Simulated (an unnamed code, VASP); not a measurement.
# C in VASP and in the unnamed code

```
C
1.0
     0.00000    1.76572    1.76572
     1.76572    0.00000    1.76572
     1.76572    1.76572    0.00000
C
2
Direct
  0.00000 0.00000 0.00000
  0.25000 0.25000 0.25000
```

Alike in both runs: functional LDA; k mesh 12 × 12 × 12; occupations gaussian, width 0.02 eV; no spin polarisation.

The unnamed code relaxed the structure, and its values are those at the end. VASP's run is a single point on that final structure, the one shown.

|  | VASP | unnamed code |
| --- | --- | --- |
| version | VASP 6.6.1 | unnamed code |
| potentials or method | VASP PAW LDA potentials, release 64 (C), cutoff 600 eV | scalar-relativistic, plane waves, PAW |
| valence electrons in the cell | 8 | 8 |

```tsv
	VASP	unnamed code	unnamed code less VASP
gap on the k mesh at the Fermi level (eV)	4.20	4.20	+0.004
least direct gap on the mesh (eV)	5.63	5.62	-0.004
pressure (GPa)	0.9	0.0	-0.95
```

LDA's correlation is that of Perdew and Zunger in VASP and of Perdew and Wang (1992) in the unnamed code.

Cost of the runs:

- unnamed code: 1 s of wall time on 2 threads of an AMD EPYC 7R13 (Zen 3), started by `dft run input.yaml --threads 2 --pin off --max-ram 22528MiB --backend cpu --events-out ev --progress --plain --runs-dir out`.

Each run was timed once on a shared host, so it is rough. The unnamed code's time covers its whole relaxation, of 4 steps. The unnamed code was a development build.
